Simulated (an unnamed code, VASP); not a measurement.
## Two plane-wave programs on V2GeO2

```xyz
5
Lattice="2.9283 0.0000 0.0000 -1.4641 2.5360 0.0000 0.0000 0.0000 9.3350" Properties=species:S:1:pos:R:3 pbc="T T T"
V     0.0000    1.6906    2.1262
V     1.4641    0.8453    7.2088
Ge    0.0000    0.0000    0.0000
O     1.4641    0.8453    2.9883
O     0.0000    1.6906    6.3467
```

Alike in both runs: functional PBE; k mesh 12 × 12 × 4; occupations gaussian, width 0.1 eV; no spin polarisation.

The unnamed code relaxed the structure, and its values are those at the end. VASP's run is a single point on that final structure, the one shown.

```csv
,VASP,unnamed code
version,VASP 6.6.1,unnamed code
potentials or method,"VASP PAW PBE potentials, release 64 (V_sv, Ge_d, O)","scalar-relativistic, plane waves, PAW"
plane-wave cutoff (eV),520,420
valence electrons in the cell,52,52
```

```tsv
	VASP	unnamed code	unnamed code less VASP
gap on the k mesh at the Fermi level (eV)	none	none	-
pressure (GPa)	0.7	0.0	-0.65
rms of the force components (eV/Å)	0.038	0.001	-0.0372
```

A gap of «none» marks a metal or a gap that the smearing closes.

Cost of the runs:

|  | unnamed code | VASP |
| --- | --- | --- |
| wall time | 147 s | not given |
| run on | 1 thread | 1 core |
| processor | Intel Xeon Platinum 8259CL (Skylake/Cascade Lake) | virtual AMD Turin |
| launch command | `dft run input.yaml --threads 1 --pin off --max-ram 2560MiB --backend cpu --events-out ev --progress --plain --runs-dir out` | `mpirun -np 1 vasp_std > vasp.out` |

Each run was timed once on a shared host, so it is rough. The unnamed code's time covers its whole relaxation, of 17 steps. The unnamed code was a development build.
